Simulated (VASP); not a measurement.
The system is SiF.

```
CELL_PARAMETERS angstrom
0.00000 2.34921 2.34921
2.34921 0.00000 2.34921
2.34921 2.34921 0.00000
ATOMIC_POSITIONS crystal
Si 0.00000 0.00000 0.00000
F 0.50000 0.50000 0.50000
```

The cell was generated, and may not be a known phase.

```yaml
Program: VASP 6.6.1
Task: relaxation of cell and atoms
Functional: PBE
Potentials_or_basis: VASP PAW PBE potentials, release 64 (Si, F)
Cutoff: 600 eV
k_mesh: 6 × 6 × 6
Occupations: gaussian, width 0.1 eV
Spin: no spin polarisation
```

At the start: pressure 20.8 GPa; volume 12.96 Å³/atom.

How do energy, volume and symmetry change on relaxing?

Over 3 steps the energy falls by 158.1 meV/atom and the volume is 15.83 Å³/atom (+22.1 %); space group Fm-3m (No. 225, to 0.1 Å) before and after.

Step by step:
| step | energy change (eV) | largest force (eV/Å) | pressure (GPa) | volume (Å³) |
| --- | --- | --- | --- | --- |
| 1 | 0.0000 | 0.0000 | 20.78 | 25.93 |
| 2 | -0.3096 | 0.0000 | -2.01 | 32.77 |
| 3 | -0.3162 | 0.0000 | 0.15 | 31.67 |

Final structure:
```
Si F
1.0
     0.00000    2.51112    2.51112
     2.51112    0.00000    2.51112
     2.51112    2.51112    0.00000
Si F
1 1
Direct
  0.00000 0.00000 0.00000
  0.50000 0.50000 0.50000
```

Caveat: the k points lie up to 0.36 Å⁻¹ apart in the final cell, too coarse for converged energies and pressures of a metal; the volume moved by over 15 % at a fixed basis, so the end points are rough; an odd number of electrons without spin polarisation forces a metal; a magnetic or distorted state may lie lower.

Run time: the PBE cell relaxation behind this (2 atoms in its input) took 13 s (wall time) on one MPI rank of Intel Xeon 8481C. The command was `mpirun -np 1 vasp_std > vasp.out`. The host was shared with other jobs, which can slow a run.
